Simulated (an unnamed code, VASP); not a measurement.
**One calculation of In2H5, two programs**

Contents of INCAR:

```
SYSTEM = In2H5
PREC = Accurate
ENCUT = 600
EDIFF = 1E-6
ISMEAR = 0
SIGMA = 0.1
LREAL = .False.
LASPH = .True.
NELM = 100
ALGO = Normal
ISIF = 3
LWAVE = .False.
LCHARG = .False.
GGA = PE
IBRION = 2
NSW = 90
EDIFFG = -0.04
```

KPOINTS

```
regular mesh
0
Gamma
  6 6 6
  0 0 0
```

File POSCAR:

```
In2H5
1.0
   -2.3077751500      2.3077751500      3.9756877500
    2.3077751500     -2.3077751500      3.9756877500
    2.3077751500      2.3077751500     -3.9756877500
In H
2 5
Direct
    0.2919075800      0.2919075800      0.0000000000
    0.7080924200      0.7080924200      0.0000000000
    0.0000000000      0.0000000000      0.5000000000
    0.5000000000      0.0000000000      0.0000000000
    0.0000000000      0.5000000000      0.0000000000
    0.5000000000      0.5000000000      0.5000000000
    0.5000000000      0.5000000000      0.0000000000
```

Input for the unnamed code:

```yaml
crystal:
  lattice:
    - [-2.30777515, 2.30777515, 3.97568775]
    - [2.30777515, -2.30777515, 3.97568775]
    - [2.30777515, 2.30777515, -3.97568775]
  atoms:
    - { symbol: In, position: [0.29190758, 0.29190758, 0.0] }
    - { symbol: In, position: [0.70809242, 0.70809242, 0.0] }
    - { symbol: H, position: [0.0, 0.0, 0.5] }
    - { symbol: H, position: [0.5, 0.0, 0.0] }
    - { symbol: H, position: [0.0, 0.5, 0.0] }
    - { symbol: H, position: [0.5, 0.5, 0.5] }
    - { symbol: H, position: [0.5, 0.5, 0.0] }
basis:
  ecutwfc: 420
kpoints:
  mp_grid: { grid: [6, 6, 6] }
hamiltonian:
  xc: pbe
scf:
  occupations: { method: gaussian, width: 0.1 }
  lower_state_search: "off"
output:
  forces: true
  stress: true
  eigenvalues: true
relax:
  adjacent_minimum: "off"
  f_tol: 0.04
  max_steps: 70
  cell: { stress_tol: 0.4 }
```

Alike in both runs: task relaxation of cell and atoms; functional PBE; k mesh 6 × 6 × 6; occupations gaussian, width 0.1 eV; no spin polarisation.

```csv
,VASP,unnamed code
version,VASP 6.6.1,unnamed code
potentials or method,"VASP PAW PBE potentials, release 64 (In_d, H)","scalar-relativistic, plane waves, PAW"
plane-wave cutoff (eV),600,420
valence electrons in the cell,31,31
```

```tsv
	VASP	unnamed code	unnamed code less VASP
gap on the k mesh at the Fermi level, each at its own relaxed structure (eV)	none	none	-
relaxed volume (Å³/atom)	18.75	19.04	+0.290
relaxed length of the cell vector where the two differ most in proportion (Å)	5.859	5.910	+0.0514
```

A gap of «none» marks a metal or a gap that the smearing closes.

Noted on VASP's run: the volume moved by over 15 %.

Run times:

|  | unnamed code | VASP |
| --- | --- | --- |
| wall time | 136 s | not given |
| run on | 1 thread | 1 core |
| processor | Intel Xeon at 2.5 GHz (Skylake/Cascade Lake) | Intel Xeon Platinum 8488C (Sapphire Rapids) |
| launch command | `dft run input.yaml --threads 1 --pin off --max-ram 2560MiB --backend cpu --events-out ev --progress --plain --runs-dir out` | `mpirun -np 1 vasp_std > vasp.out` |

Each time is that of a single run on a shared host, so it is rough. The unnamed code's time covers its whole relaxation, of 12 steps. The unnamed code was a development build. These times show the scale of the cost.
